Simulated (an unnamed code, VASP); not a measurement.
## Sr2Si4Bi in VASP and in the unnamed code

```
Sr Si Bi
1.0
     6.02753    0.00000    0.00000
     0.00000    6.02753    0.00000
     0.00000    0.00000    4.48573
Sr Si Bi
2 4 1
Direct
  0.00000 0.00000 0.00000
  0.50000 0.50000 0.00000
  0.00000 0.50000 0.25478
  0.50000 0.00000 0.25478
  0.00000 0.50000 0.74522
  0.50000 0.00000 0.74522
  0.00000 0.00000 0.50000
```

Alike in both runs: task single point; functional PBE; k mesh 4 × 4 × 4; occupations gaussian, width 0.1 eV; no spin polarisation.

```csv
,VASP,unnamed code
version,VASP 6.6.1,unnamed code
potentials or method,"VASP PAW PBE potentials, release 64 (Sr_sv, Si, Bi_d)","scalar-relativistic, plane waves, PAW"
plane-wave cutoff (eV),520,420
valence electrons in the cell,51,51
```

|  | VASP | unnamed code | unnamed code less VASP |
| --- | --- | --- | --- |
| gap on the k mesh at the Fermi level (eV) | none | none | - |
| pressure (GPa) | 25.0 | 24.7 | -0.34 |
| traceless stress, the component that is largest in VASP (GPa) | 44.54 | 43.99 | -0.549 |
| rms of the force components (eV/Å) | 0.493 | 0.495 | +0.0026 |

Atom by atom the forces differ by 0.003 eV/Å (rms over components). A gap of «none» marks a metal or a gap that the smearing closes. With one functional, cell and mesh, what is left measures potentials, basis and numerics.

Spin-orbit coupling is off throughout.

Cost of the runs:

- unnamed code: 8.9 s of wall time on 1 thread of an AMD EPYC 7R43 (Zen 3), started by `dft run input.yaml --threads 1 --pin off --max-ram 2560MiB --backend cpu --events-out ev --progress --plain --runs-dir out`.

Each time is that of a single run on a shared host, so it is rough. A run may also have computed things that aren't shown. The unnamed code was a development build.
